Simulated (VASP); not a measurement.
# HfSeS in VASP: a series of runs, part 2 of 3

VASP 6.6.1.

## 3. Single point, PBE+D3(BJ)

This run uses another cell than the first one.

INCAR

```
SYSTEM = HfSeS
PREC     = Accurate       ! precision mode
ENCUT    = 400            ! plane-wave cutoff, eV
EDIFF    = 1E-6           ! SCF threshold, eV
ISMEAR   = 0              ! smearing method
SIGMA    = 0.02           ! smearing width, eV
LREAL    = .False.        ! projectors in reciprocal space
LASPH    = .True.         ! aspherical terms in the spheres
NELM     = 120            ! most SCF steps
ALGO     = Normal         ! electronic algorithm
ISIF     = 2              ! what is computed and relaxed
LWAVE    = .False.        ! write WAVECAR
LCHARG   = .False.        ! write CHGCAR
LDIPOL   = .True.       
IDIPOL   = 3            
DIPOL    = 0.5 0.5 0.500
GGA      = PE             ! functional
IVDW     = 12             ! dispersion correction
NBANDS   = 18             ! bands
GGA_COMPAT= .False.      
NELMDL   = -8
```

KPOINTS

```
Automatic mesh
0
Gamma
  9 9 1
  0 0 0
```

POSCAR

```
HfSeS
1.0
    3.4920000000      0.0000000000      0.0000000000
   -1.7460000000      3.0241607100      0.0000000000
    0.0000000000      0.0000000000     32.0000000000
Hf S Se
1 1 1
Direct
    0.0000000000      0.0000000000      0.5026692959
    0.3333333333      0.6666666667      0.5492994426
    0.6666666667      0.3333333333      0.4482681926
```

Potentials or basis: VASP PAW PBE potentials, release 64 (Hf_pv, S, Se).

Started as:

```sh
cat potpaw_PBE.64/Hf_pv/POTCAR potpaw_PBE.64/S/POTCAR potpaw_PBE.64/Se/POTCAR > POTCAR
mpirun -np 1 vasp_std > vasp.out
```

OUTCAR:

```text
SYSTEM = HfSeS
   PREC = Accurate
   ENCUT = 400
   EDIFF = 1E-6
   ISMEAR = 0
   LREAL = .False.
   LASPH = .True.
   NELM = 120
   ISIF = 2
   GGA = PE
   IVDW = 12
   NELMDL = -8
 IVDW          = 12

 ion  position               nearest neighbor table
   1  0.000  0.000  0.503-   2 2.51   2 2.51   2 2.51   3 2.66   3 2.66   3 2.66
   2  0.333  0.667  0.549-   1 2.51   1 2.51   1 2.51
   3  0.667  0.333  0.448-   1 2.66   1 2.66   1 2.66

  LATTYP: Found a hexagonal cell.
 ALAT       =     3.4920000000
 C/A-ratio  =     9.1638029782

  Lattice vectors:

 A1 = (   3.4920000000,   0.0000000000,   0.0000000000)
 A2 = (  -1.7460000000,   3.0241607100,   0.0000000000)
 A3 = (   0.0000000000,   0.0000000000,  32.0000000000)

Analysis of symmetry for initial positions (statically):
=====================================================================
 Subroutine PRICEL returns:
 Original cell was already a primitive cell.

 Routine SETGRP: Setting up the symmetry group for a
 hexagonal supercell.

 Subroutine GETGRP returns: Found  6 space group operations
 (whereof  6 operations were pure point group operations)
 out of a pool of 24 trial point group operations.

The static configuration has the point symmetry C_3v.

Analysis of symmetry for dynamics (positions and initial velocities):
=====================================================================
 Subroutine PRICEL returns:
 Original cell was already a primitive cell.

 Routine SETGRP: Setting up the symmetry group for a
 hexagonal supercell.

 Subroutine GETGRP returns: Found  6 space group operations
 (whereof  6 operations were pure point group operations)
 out of a pool of 24 trial point group operations.

The dynamic configuration has the point symmetry C_3v.

 Subroutine INISYM returns: Found  6 space group operations
 (whereof  6 operations are pure point group operations),
 and found     1 'primitive' translations

----------------------------------------------------------------------------------------

                                     Primitive cell

  volume of cell :     337.9318

  direct lattice vectors                    reciprocal lattice vectors
     3.492000000  0.000000000  0.000000000     0.286368843  0.165335129  0.000000000
    -1.746000000  3.024160710  0.000000000     0.000000000  0.330670257  0.000000000
     0.000000000  0.000000000 32.000000000     0.000000000  0.000000000  0.031250000

  length of vectors
     3.492000000  3.492000000 32.000000000     0.330670257  0.330670257  0.031250000

  position of ions in fractional coordinates (direct lattice)
     0.000000000  0.000000000  0.502669296
     0.333333333  0.666666667  0.549299443
     0.666666667  0.333333333  0.448268193

  ion indices of the primitive-cell ions
   primitive index   ion index
                 1           1
                 2           2
                 3           3

----------------------------------------------------------------------------------------

 KPOINTS: Automatic mesh

Automatic generation of k-mesh.
 Grid dimensions read from file:
 generate k-points for:    9    9    1

 Generating k-lattice:

  Cartesian coordinates                     Fractional coordinates (reciprocal lattice)
[... 26 lines left out ...]
  0.222222  0.222222  0.000000      6.000000
  0.333333  0.222222  0.000000     12.000000
  0.333333  0.333333  0.000000      2.000000
   k-points           NKPTS =     12   k-points in BZ     NKDIM =     12   number of bands    NBANDS=     18
   number of dos      NEDOS =    301   number of ions     NIONS =      3
   total plane-waves  NPLWV = 120960
   dimension x,y,z NGX =    24 NGY =   24 NGZ =  210
   dimension x,y,z NGXF=    48 NGYF=   48 NGZF=  420
   ions per type =               1   1   1
   NGX,Y,Z   is equivalent  to a cutoff of  11.43, 11.43, 10.91 a.u.
   NGXF,Y,Z  is equivalent  to a cutoff of  22.85, 22.85, 21.82 a.u.
 SYSTEM =  HfSeS
   PREC   = accura    normal or accurate (medium, high low for compatibility)
   ISTART =      0    job   : 0-new  1-cont  2-samecut
   ICHARG =      2    charge: 1-file 2-atom 10-const
   ISPIN  =      1    spin polarized calculation?
   LNONCOLLINEAR =      F non collinear calculations
   LSORBIT =      F    spin-orbit coupling
   LASPH  =      T    aspherical Exc in radial PAW
   ENCUT  =  400.0 eV  29.40 Ry    5.42 a.u.   5.69  5.69 52.18*2*pi/ulx,y,z
   NELM   =    120;   NELMIN=  2; NELMDL= -8     # of ELM steps
   EDIFF  = 0.1E-05   stopping-criterion for ELM
   LREAL  =      F    real-space projection
   EDIFFG = 0.1E-04   stopping-criterion for IOM
   NSW    =      0    number of steps for IOM
   IBRION =     -1    ionic relax: 0-MD 1-quasi-New 2-CG
   NFREE  =      0    steps in history (QN), initial steepest desc. (CG)
   ISIF   =      2    stress and relaxation
   ISYM   =      2    0-nonsym 1-usesym 2-fastsym
   POTIM  = 0.5000    time-step for ionic-motion
   TEBEG  =    0.0;   TEEND  =   0.0 temperature during run
   PSTRESS=    0.0 pullay stress
   NELECT =      22.0000    total number of electrons
   NUPDOWN=      -1.0000    fix difference up-down
   EMIN   =  10.00;   EMAX   =-10.00  energy-range for DOS
   EFERMI =   0.00;   METHOD = LEGACY
   ISMEAR =     0;   SIGMA  =   0.02  broadening in eV -4-tet -1-fermi 0-gaus
   EFERMI_NEDOS =   21; number of points for ismear=-14 and -15
   IALGO  =     38    algorithm
   IMIX   =      4    mixing-type and parameters
     AMIX     =   0.40;   BMIX     =  1.00
     AMIX_MAG =   1.60;   BMIX_MAG =  1.00
  volume/ion in A,a.u.               =     112.64       760.16
  Fermi-wavevector in a.u.,A,eV,Ry     =   0.658576  1.244529  5.901154  0.433723
  Thomas-Fermi vector in A             =   1.730441
   LORBIT       =      0    0 simple, 1 ext, 2 COOP (PROOUT), +10 PAW based schemes
   GGA     = PE    functional components
   LHFCALC =     F    Hartree Fock is set to
   AEXX    =    0.0000 exact exchange contribution
   IVDW    =    12    specifies the selected vdW correction
   LEPSILON=     F    determine dielectric tensor
   LRPA    =     F    only Hartree local field effects (RPA)
 non-spin polarized calculation
 Gauss-broadening in eV      SIGMA  =   0.02
  energy-cutoff  :      400.00
  volume of cell :      337.93
 maximum number of plane-waves:      6165
 NGX is ok and might be reduce to    24
   NGX = 11   NGY = 11   NGZ =105

 dipolmoment           0.000000      0.000000     -0.003604 electrons x Angstroem

 number of electron      21.9999998 magnetization

 dipolmoment           0.000000      0.000000      0.003025 electrons x Angstroem

 Free energy of the ion-electron system (eV)
  ---------------------------------------------------
  ext. energy  EPLUGINS =         0.00000000
  ---------------------------------------------------
  free energy    TOTEN  =       -21.69223347 eV

  energy without entropy =      -21.69147150  energy(sigma->0) =      -21.69185248

 E-fermi :  -3.3200     XC(G=0):  -2.2881

 val. band max:       -3.6875825164   @ k =   0.1111   0.0000   0.0000
 cond. band min:      -3.3139341380   @ k =   0.4444   0.0000   0.0000
 fundamental gap:      0.3736483783
 Fermi energy:        -3.3200264719

 k-point     1 :       0.0000    0.0000    0.0000
  band No.  band energies     occupation
      1     -34.4940      2.00000
      2     -34.3820      2.00000
      3     -34.3820      2.00000
      4     -17.2599      2.00000
      5     -16.0976      2.00000
      6      -8.6813      2.00000
[... 229 lines left out ...]
      5     -15.4564      2.00000
      6      -7.9034      2.00000
[... 10 lines left out ...]
     17       3.2230      0.00000
     18       4.9936      0.00000

------------------------ aborting loop because EDIFF is reached ----------------------------------------

 vacuum level on the upper side and lower side of the slab       (xc-potential included)         0.018        -0.033

 Edisp (eV)   -0.79099

 E8    (eV) :    -0.3741

  FORCE on cell =-STRESS in cart. coord.  units (eV):
  Direction    XX          YY          ZZ          XY          YZ          ZX
  --------------------------------------------------------------------------------------
  -------------------------------------------------------------------------------------
  Total       2.89312     2.89312    -0.84776     0.00000    -0.00000     0.00000
  in kB      13.71667    13.71667    -4.01935     0.00000    -0.00000     0.00000
  external pressure =        7.80 kB  Pullay stress =        0.00 kB

 VOLUME and BASIS-vectors are now :
 -----------------------------------------------------------------------------
  energy-cutoff  :      400.00
  volume of cell :      337.93
      direct lattice vectors                 reciprocal lattice vectors
     3.492000000  0.000000000  0.000000000     0.286368843  0.165335129  0.000000000
    -1.746000000  3.024160710  0.000000000     0.000000000  0.330670257  0.000000000
     0.000000000  0.000000000 32.000000000     0.000000000  0.000000000  0.031250000

 POSITION                                       TOTAL-FORCE (eV/Angst)
 -----------------------------------------------------------------------------------
      0.00000      0.00000     16.08542        -0.000000      0.000000     -0.141069
     -0.00000      2.01611     17.57758        -0.000000      0.000000     -0.177568
      1.74600      1.00805     14.34458         0.000000     -0.000000      0.318637
 -----------------------------------------------------------------------------------
    total drift:                               -0.000000     -0.000000      0.000356

  FREE ENERGIE OF THE ION-ELECTRON SYSTEM (eV)
  ---------------------------------------------------
  free  energy   TOTEN  =       -22.4832224404 eV

  energy  without entropy=      -22.4824604705  energy(sigma->0) =      -22.48284146

 vacuum level on the upper side and lower side of the slab         1.874         1.822
```

It took 100 s on 1 thread of Intel Xeon 8481C, shared host; peak memory 0.34 GiB.

What came out:

* Free energy: -22.4832 eV
* Largest force: 0.319 eV/Å
* Band gap on the k mesh: zero (bands 11 and 12 overlap by 0.05 eV)
* Dispersion energy per atom: -0.264 eV

Forces in eV/Å, atoms in the order of the input:
```
Hf   0.000  0.000 -0.141
S    0.000  0.000 -0.178
Se   0.000  0.000  0.319
```

Caveat: spin-orbit coupling is left out, which moves the levels of the heavy elements.

## 4. Single point, PBE+D3(BJ)

This run uses another cell than the first one.

INCAR

```
SYSTEM = HfSeS
  ALGO = Normal
  DIPOL = 0.5 0.5 0.500
  EDIFF = 1E-6
  ENCUT = 400
  GGA = PE
  GGA_COMPAT = .FALSE.
  IDIPOL = 3
  ISIF = 2
  ISMEAR = 0
  IVDW = 12
  LASPH = .TRUE.
  LCHARG = .FALSE.
  LDIPOL = .TRUE.
  LREAL = .FALSE.
  LWAVE = .FALSE.
  NBANDS = 18
  NELM = 120
  NELMDL = -8
  PREC = Accurate
  SIGMA = 0.02
```

KPOINTS

```
k-points
0
G
  9 9 1
  0 0 0
```

POSCAR

```
HfSeS
1.0
    3.6750000000      0.0000000000      0.0000000000
   -1.8375000000      3.1826433589      0.0000000000
    0.0000000000      0.0000000000     32.0000000000
Hf S Se
1 1 1
Direct
    0.0000000000      0.0000000000      0.5024325377
    0.3333333333      0.6666666667      0.5462213176
    0.6666666667      0.3333333333      0.4513463176
```

Started as:

```sh
cat potpaw_PBE.64/Hf_pv/POTCAR potpaw_PBE.64/S/POTCAR potpaw_PBE.64/Se/POTCAR > POTCAR
mpirun -np 1 vasp_std > vasp.out
```

It took 4.4 min on 1 thread of Intel Xeon 8481C, shared host; peak memory 0.35 GiB.

The run converged. Its results:

| Item | Value |
| --- | --- |
| Free energy | -22.6660 eV |
| Largest force | 0.056 eV/Å |
| Band gap on the k mesh | 0.76 eV (least direct gap 1.61 eV) |
| Dispersion energy per atom | -0.241 eV |

Forces on the atoms (eV/Å):
```
Hf   0.000  0.000  0.011
S    0.000  0.000 -0.056
Se   0.000  0.000  0.044
```

Levels at points of the mesh, in eV from the valence-band top:
```
           k point  band 9  band 10  band 11  band 12  band 13  band 14
(0.00, 0.00, 0.00)   -1.29     0.00     0.00     1.61     1.61     2.18
```

Caveat: semilocal functionals underestimate gaps, and a narrow one can read as zero; spin-orbit coupling is left out, which moves the levels of the heavy elements.

## 5. Single point, PBE+D3(BJ)

This run uses another cell than the first one.

INCAR

```
SYSTEM = HfSeS
PREC = Accurate ; ENCUT = 400
EDIFF = 1E-6 ; ISMEAR = 0
SIGMA = 0.02 ; LREAL = .False.
LASPH = .True. ; NELM = 120
ALGO = Normal ; ISIF = 2
LWAVE = .False. ; LCHARG = .True.
LDIPOL = .True. ; IDIPOL = 3
DIPOL = 0.5 0.5 0.500 ; GGA = PE
IVDW = 12 ; LELF = .True.
LVHAR = .True. ; LVACPOTAV = .True.
NBANDS = 18 ; GGA_COMPAT = .False.
NELMDL = -8
```

KPOINTS

```
Automatic mesh
0
Gamma
  9 9 1
  0 0 0
```

POSCAR

```
HfSeS
1.0
    3.7980000000      0.0000000000      0.0000000000
   -1.8990000000      3.2891644836      0.0000000000
    0.0000000000      0.0000000000     32.0000000000
Hf S Se
1 1 1
Direct
    0.0000000000      0.0000000000      0.5025118577
    0.3333333333      0.6666666667      0.5472525676
    0.6666666667      0.3333333333      0.4503150676
```

Started as:

```sh
cat potpaw_PBE.64/Hf_pv/POTCAR potpaw_PBE.64/S/POTCAR potpaw_PBE.64/Se/POTCAR > POTCAR
mpirun -np 1 vasp_std > vasp.out
```

It took 92 s on 1 thread of Intel Xeon 8481C, shared host; peak memory 0.46 GiB.

It converged, with:

- Free energy: -22.5030 eV
- Largest force: 0.919 eV/Å
- Band gap on the k mesh: 0.93 eV (least direct gap 1.65 eV)
- Dispersion energy per atom: -0.223 eV
- Ionisation potential of the upper face: 5.95 eV

Forces on the atoms (eV/Å):
```
Hf   0.000  0.000  0.004
S    0.000  0.000 -0.919
Se   0.000  0.000  0.915
```

Levels at points of the mesh, in eV from the valence-band top:
```
           k point  band 8  band 9  band 10  band 11  band 12  band 13  band 14  band 15
(0.00, 0.00, 0.00)   -2.55   -1.03     0.00     0.00     1.65     1.65     2.15     4.39
```

Caveat: spin-orbit coupling is left out, which moves the levels of the heavy elements.

[end of part 2 of 3]

The gap in the log of VASP goes by the Fermi energy; the results here count the filled bands.